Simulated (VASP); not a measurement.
# Si (a cell with a defect) in VASP: a series of runs

Si (a cell with a defect) is run at these levels: LDA; tasks: single point.

Everything below comes from runs of VASP 6.6.1. Logs are shortened: lines on timing, memory, paths and dates and some standing lists are left out, and cuts for length are marked.

## 1. The cell of the first run

The cell holds a defect, 17 atoms: a = 7.679 Å, b = 7.679 Å, c = 7.679 Å, α = 60.00°, β = 60.00°, γ = 60.00°.

## 2. Single point, LDA

INCAR

```
  PREC = Accurate
  ENCUT = 520
  EDIFF = 1E-6
  ISMEAR = -1
  SIGMA = 0.05
  LREAL = Auto
  LASPH = True
  NELM = 80
  ALGO = Normal
  ISIF = 2
  LWAVE = False
  LCHARG = False
  NBANDS = 48
```

KPOINTS

```
regular mesh
0
Gamma
  2 2 2
```

POSCAR

```
Si
1.0
    0.0000000000      5.4300000000      5.4300000000
    5.4300000000      0.0000000000      5.4300000000
    5.4300000000      5.4300000000      0.0000000000
Si
17
Direct
   -0.0001433513      0.0003641343     -0.0001376605
    0.1240994058      0.1251875008      0.1244039492
    0.0026092337      0.0041500160      0.4966927160
    0.1242700250      0.1252972810      0.6262355972
    0.0026691193      0.4974365431      0.0032806432
    0.1243523644      0.6267436799      0.1246196981
    0.0030009390      0.4974463514      0.4967878916
    0.1302177439      0.6239376641      0.6231459410
    0.4963734737      0.0040916381      0.0031611387
    0.6262392783      0.1252264446      0.1244550226
    0.4966097093      0.0042044076      0.4967529816
    0.6224043197      0.1325052149      0.6228157805
    0.4966421835      0.4974561471      0.0033738289
    0.6224522389      0.6236311650      0.1315743734
    0.4993058446      0.5014582112      0.5005815660
    0.6230057323      0.6241292760      0.6233445394
    0.7493174399      0.7514460252      0.7506421931
```

Potentials or basis: VASP PAW LDA potentials, release 64 (Si).

On the command line:

```sh
$ cat potpaw_LDA.64/Si/POTCAR > POTCAR
$ mpirun -np 1 vasp_std > vasp.out
```

OUTCAR:

```text
PREC = Accurate
   ENCUT = 520
   EDIFF = 1E-6
   ISMEAR = -1
   LREAL = Auto
   LASPH = True
   NELM = 80
   ISIF = 2

 ion  position               nearest neighbor table
   1  1.000  0.000  1.000-   2 2.34  10 2.34   6 2.34   4 2.34
   2  0.124  0.125  0.124-   5 2.33   9 2.33   3 2.33   1 2.34
   3  0.003  0.004  0.497-   2 2.33   4 2.33  12 2.38   8 2.38  17 2.75
   4  0.124  0.125  0.626-   7 2.33  11 2.33   3 2.33   1 2.34
   5  0.003  0.497  0.003-   2 2.33   6 2.33   8 2.38  14 2.38  17 2.75
   6  0.124  0.627  0.125-   7 2.33  13 2.33   5 2.33   1 2.34
   7  0.003  0.497  0.497-   4 2.33   6 2.33  16 2.38   8 2.38  17 2.76
   8  0.130  0.624  0.623-  15 2.31   7 2.38   5 2.38   3 2.38  17 2.39
   9  0.496  0.004  0.003-   2 2.33  10 2.33  12 2.38  14 2.39  17 2.74
  10  0.626  0.125  0.124-  13 2.33  11 2.33   9 2.33   1 2.34
  11  0.497  0.004  0.497-  10 2.33   4 2.33  16 2.38  12 2.38  17 2.75
  12  0.622  0.133  0.623-  15 2.31  11 2.38   3 2.38   9 2.38  17 2.39
  13  0.497  0.497  0.003-  10 2.33   6 2.33  16 2.38  14 2.38  17 2.75
  14  0.622  0.624  0.132-  15 2.31  13 2.38   5 2.38   9 2.39  17 2.39
  15  0.499  0.501  0.501-  12 2.31  14 2.31   8 2.31  16 2.31
  16  0.623  0.624  0.623-  15 2.31   7 2.38  13 2.38  11 2.38  17 2.39
  17  0.749  0.751  0.751-   8 2.39  16 2.39  14 2.39  12 2.39   9 2.74   5 2.75   3 2.75  11 2.75
                            13 2.75   7 2.76

  LATTYP: Found a face centered cubic cell.
 ALAT       =    10.8600000000

  Lattice vectors:

 A1 = (   0.0000000000,   5.4300000000,   5.4300000000)
 A2 = (   5.4300000000,   0.0000000000,   5.4300000000)
 A3 = (   5.4300000000,   5.4300000000,   0.0000000000)

Analysis of symmetry for initial positions (statically):
=====================================================================
 Subroutine PRICEL returns:
 Original cell was already a primitive cell.

 Routine SETGRP: Setting up the symmetry group for a
 face centered cubic supercell.

 Subroutine GETGRP returns: Found  1 space group operations
 (whereof  1 operations were pure point group operations)
 out of a pool of 48 trial point group operations.

The static configuration has the point symmetry C_1 .

Analysis of symmetry for dynamics (positions and initial velocities):
=====================================================================
 Subroutine PRICEL returns:
 Original cell was already a primitive cell.

 Routine SETGRP: Setting up the symmetry group for a
 face centered cubic supercell.

 Subroutine GETGRP returns: Found  1 space group operations
 (whereof  1 operations were pure point group operations)
 out of a pool of 48 trial point group operations.

The dynamic configuration has the point symmetry C_1 .

 Subroutine INISYM returns: Found  1 space group operations
 (whereof  1 operations are pure point group operations),
 and found     1 'primitive' translations

----------------------------------------------------------------------------------------

                                     Primitive cell

  volume of cell :     320.2060

  direct lattice vectors                    reciprocal lattice vectors
     0.000000000  5.430000000  5.430000000    -0.092081031  0.092081031  0.092081031
     5.430000000  0.000000000  5.430000000     0.092081031 -0.092081031  0.092081031
     5.430000000  5.430000000  0.000000000     0.092081031  0.092081031 -0.092081031

  length of vectors
     7.679179644  7.679179644  7.679179644     0.159489025  0.159489025  0.159489025

  position of ions in fractional coordinates (direct lattice)
     0.999856649  0.000364134  0.999862339
     0.124099406  0.125187501  0.124403949
     0.002609234  0.004150016  0.496692716
     0.124270025  0.125297281  0.626235597
     0.002669119  0.497436543  0.003280643
     0.124352364  0.626743680  0.124619698
[... 9 lines left out ...]
     0.623005732  0.624129276  0.623344539
     0.749317440  0.751446025  0.750642193

  ion indices of the primitive-cell ions
   primitive index   ion index
                 1           1
                 2           2
                 3           3
                 4           4
                 5           5
                 6           6
[... 9 lines left out ...]
                16          16
                17          17

----------------------------------------------------------------------------------------

 KPOINTS: regular mesh

Automatic generation of k-mesh.
 Grid dimensions read from file:
 generate k-points for:    2    2    2

 Generating k-lattice:

  Cartesian coordinates                     Fractional coordinates (reciprocal lattice)
    -0.046040516  0.046040516  0.046040516     0.500000000  0.000000000  0.000000000
     0.046040516 -0.046040516  0.046040516     0.000000000  0.500000000  0.000000000
     0.046040516  0.046040516 -0.046040516     0.000000000  0.000000000  0.500000000

  Length of vectors
     0.079744512  0.079744512  0.079744512

  Shift w.r.t. Gamma in fractional coordinates (k-lattice)
     0.000000000  0.000000000  0.000000000

 Subroutine IBZKPT returns following result:
 ===========================================

 Found      8 irreducible k-points:

 Following reciprocal coordinates:
            Coordinates               Weight
  0.000000  0.000000  0.000000      1.000000
  0.500000  0.000000  0.000000      1.000000
  0.000000  0.500000  0.000000      1.000000
  0.000000  0.000000  0.500000      1.000000
  0.500000  0.500000  0.500000      1.000000
  0.500000  0.500000  0.000000      1.000000
  0.000000  0.500000  0.500000      1.000000
  0.500000  0.000000  0.500000      1.000000
   k-points           NKPTS =      8   k-points in BZ     NKDIM =      8   number of bands    NBANDS=     48
   number of dos      NEDOS =    301   number of ions     NIONS =     17
   total plane-waves  NPLWV = 216000
   dimension x,y,z NGX =    60 NGY =   60 NGZ =   60
   dimension x,y,z NGXF=   120 NGYF=  120 NGZF=  120
   ions per type =              17
   NGX,Y,Z   is equivalent  to a cutoff of  12.99, 12.99, 12.99 a.u.
   NGXF,Y,Z  is equivalent  to a cutoff of  25.98, 25.98, 25.98 a.u.
 SYSTEM =  unknown system
   PREC   = accura    normal or accurate (medium, high low for compatibility)
   ISTART =      0    job   : 0-new  1-cont  2-samecut
   ICHARG =      2    charge: 1-file 2-atom 10-const
   ISPIN  =      1    spin polarized calculation?
   LNONCOLLINEAR =      F non collinear calculations
   LSORBIT =      F    spin-orbit coupling
   LASPH  =      T    aspherical Exc in radial PAW
   ENCUT  =  520.0 eV  38.22 Ry    6.18 a.u.  14.28 14.28 14.28*2*pi/ulx,y,z
   NELM   =     80;   NELMIN=  2; NELMDL= -5     # of ELM steps
   EDIFF  = 0.1E-05   stopping-criterion for ELM
   LREAL  =      T    real-space projection
   EDIFFG = 0.1E-04   stopping-criterion for IOM
   NSW    =      0    number of steps for IOM
   IBRION =     -1    ionic relax: 0-MD 1-quasi-New 2-CG
   NFREE  =      0    steps in history (QN), initial steepest desc. (CG)
   ISIF   =      2    stress and relaxation
   ISYM   =      2    0-nonsym 1-usesym 2-fastsym
   POTIM  = 0.5000    time-step for ionic-motion
   TEBEG  =    0.0;   TEEND  =   0.0 temperature during run
   PSTRESS=    0.0 pullay stress
   NELECT =      68.0000    total number of electrons
   NUPDOWN=      -1.0000    fix difference up-down
   EMIN   =  10.00;   EMAX   =-10.00  energy-range for DOS
   EFERMI =   0.00;   METHOD = LEGACY
   ISMEAR =    -1;   SIGMA  =   0.05  broadening in eV -4-tet -1-fermi 0-gaus
   EFERMI_NEDOS =   21; number of points for ismear=-14 and -15
   IALGO  =     38    algorithm
   IMIX   =      4    mixing-type and parameters
     AMIX     =   0.40;   BMIX     =  1.00
     AMIX_MAG =   1.60;   BMIX_MAG =  1.00
  volume/ion in A,a.u.               =      18.84       127.11
  Fermi-wavevector in a.u.,A,eV,Ry     =   0.976715  1.845724 12.979587  0.953973
  Thomas-Fermi vector in A             =   2.107356
   LORBIT       =      0    0 simple, 1 ext, 2 COOP (PROOUT), +10 PAW based schemes
   GGA     = CA    functional components
   LHFCALC =     F    Hartree Fock is set to
   AEXX    =    0.0000 exact exchange contribution
   IVDW    =     0    specifies the selected vdW correction
   LEPSILON=     F    determine dielectric tensor
   LRPA    =     F    only Hartree local field effects (RPA)
 non-spin polarized calculation
  energy-cutoff  :      520.00
  volume of cell :      320.21
 maximum number of plane-waves:      8646
 NGX is ok and might be reduce to    60

 number of electron      68.0000001 magnetization

 Free energy of the ion-electron system (eV)
  ---------------------------------------------------
  ext. energy  EPLUGINS =         0.00000000
  ---------------------------------------------------
  free energy    TOTEN  =       -97.57701248 eV

  energy without entropy =      -97.54044503  energy(sigma->0) =      -97.55872876

 E-fermi :   6.7565     XC(G=0):  -9.8498

 val. band max:        6.5714777538   @ k =   0.0000   0.0000   0.0000
 cond. band min:       6.8068511617   @ k =   0.0000   0.5000   0.5000
 fundamental gap:      0.2353734079
 Fermi energy:         6.7564781540

 k-point     1 :       0.0000    0.0000    0.0000
  band No.  band energies     occupation
      1      -6.3622      2.00000
      2      -3.8202      2.00000
      3      -3.6711      2.00000
      4      -3.6697      2.00000
      5      -3.6694      2.00000
      6      -2.8473      2.00000
[... 38 lines left out ...]
     45       8.0061      0.00000
     46       8.9656      0.00000

 k-point     2 :       0.5000    0.0000    0.0000
  band No.  band energies     occupation
      1      -5.9617      2.00000
      2      -4.9990      2.00000
      3      -3.6155      2.00000
      4      -3.4730      2.00000
      5      -3.4695      2.00000
      6      -2.9956      2.00000
[... 286 lines left out ...]
 k-point     8 :       0.5000    0.0000    0.5000
  band No.  band energies     occupation
      1      -5.8289      2.00000
      2      -4.7664      2.00000
      3      -4.0376      2.00000
      4      -3.9230      2.00000
      5      -3.9225      2.00000
      6      -3.6688      2.00000
[... 38 lines left out ...]
     45      10.0175      0.00000
     46      10.0190      0.00000
 [bands above 46 left out]

------------------------ aborting loop because EDIFF is reached ----------------------------------------

  FORCE on cell =-STRESS in cart. coord.  units (eV):
  Direction    XX          YY          ZZ          XY          YZ          ZX
  --------------------------------------------------------------------------------------
  -------------------------------------------------------------------------------------
  Total        3.4239575      3.4246505      3.4251688     -0.0021937     -0.0122899     -0.0075339
  in kB       17.1320553     17.1355226     17.1381160     -0.0109763     -0.0614937     -0.0376967
  external PRESSURE =      17.1352313 kB  Pullay stress =       0.0000000 kB

 VOLUME and BASIS-vectors are now :
 -----------------------------------------------------------------------------
  energy-cutoff  :      520.00
  volume of cell :      320.21
      direct lattice vectors                 reciprocal lattice vectors
     0.000000000  5.430000000  5.430000000    -0.092081031  0.092081031  0.092081031
     5.430000000  0.000000000  5.430000000     0.092081031 -0.092081031  0.092081031
     5.430000000  5.430000000  0.000000000     0.092081031  0.092081031 -0.092081031

 POSITION                                       TOTAL-FORCE (eV/Angst)
 -----------------------------------------------------------------------------------
      5.43123     10.85847      5.43120         0.003098     -0.000490      0.001118
      1.35528      1.34937      1.35363        -0.011718     -0.007474     -0.011938
      2.71958      2.71121      0.03670         0.002007      0.003775     -0.010475
      4.08082      4.07525      1.35515         0.001962      0.015908     -0.016516
      2.71889      0.03231      2.71557         0.004943     -0.012178      0.002637
      4.07990      1.35192      4.07845         0.006802     -0.016586      0.014371
[... 9 lines left out ...]
      6.77378      6.76768      6.77194        -0.014977     -0.014856     -0.012930
      8.15634      8.14478      8.14915         0.004435     -0.002301      0.002113
 -----------------------------------------------------------------------------------
    total drift:                               -0.002789      0.001911     -0.001645

  FREE ENERGIE OF THE ION-ELECTRON SYSTEM (eV)
  ---------------------------------------------------
  free  energy   TOTEN  =       -97.5770124842 eV

  energy  without entropy=      -97.5404450313  energy(sigma->0) =      -97.55872876
```

Run time: 91 s. Hardware: 1 thread of Intel Xeon 6975P-C (Granite Rapids), shared host; peak memory 0.37 GiB.

Results:

| Item | Value |
| --- | --- |
| Free energy | -97.5770 eV |
| Pressure | 1.7 GPa |
| Largest force | 0.029 eV/Å |
| Band gap on the k mesh | zero (bands 34 and 35 overlap by 0.24 eV) |

Forces on the atoms (eV/Å):
```
Si   0.003  0.000  0.001
Si  -0.012 -0.007 -0.012
Si   0.002  0.004 -0.010
Si   0.002  0.016 -0.017
Si   0.005 -0.012  0.003
Si   0.007 -0.017  0.014
Si   0.028  0.001  0.003
Si  -0.010  0.006  0.009
Si  -0.015  0.003 -0.001
Si  -0.013  0.013  0.006
Si   0.002  0.011 -0.002
Si  -0.003  0.005 -0.005
Si   0.005  0.000  0.017
Si   0.003 -0.003  0.003
Si   0.005 -0.001  0.002
Si  -0.015 -0.015 -0.013
Si   0.004 -0.002  0.002
```

Levels at points of the mesh, in eV from the Fermi level:
| k point | band 31 | band 32 | band 33 | band 34 | band 35 | band 36 | band 37 | band 38 |
| --- | --- | --- | --- | --- | --- | --- | --- | --- |
| (0.00, 0.00, 0.00) | -0.73 | -0.73 | -0.73 | -0.19 | -0.19 | -0.18 | 0.09 | 0.09 |
| (0.50, 0.00, 0.00) | -1.47 | -1.33 | -1.32 | -0.31 | 0.56 | 0.57 | 0.91 | 0.92 |
| (0.00, 0.50, 0.00) | -1.47 | -1.33 | -1.32 | -0.31 | 0.57 | 0.58 | 0.91 | 0.91 |
| (0.00, 0.00, 0.50) | -1.47 | -1.33 | -1.32 | -0.31 | 0.57 | 0.58 | 0.91 | 0.91 |
| (0.50, 0.50, 0.50) | -1.48 | -1.33 | -1.32 | -0.31 | 0.56 | 0.57 | 0.92 | 0.92 |
| (0.50, 0.50, 0.00) | -1.92 | -1.78 | -0.94 | 0.05 | 0.76 | 1.06 | 1.07 | 1.17 |
| (0.00, 0.50, 0.50) | -1.92 | -1.78 | -0.94 | 0.05 | 0.76 | 1.06 | 1.07 | 1.17 |
| (0.50, 0.00, 0.50) | -1.92 | -1.78 | -0.94 | 0.05 | 0.76 | 1.06 | 1.07 | 1.17 |

Caveat: the k points lie up to 0.50 Å⁻¹ apart.

(Part 1 of 2 ends here.)

The gap in the log of VASP goes by the Fermi energy; the results here count the filled bands.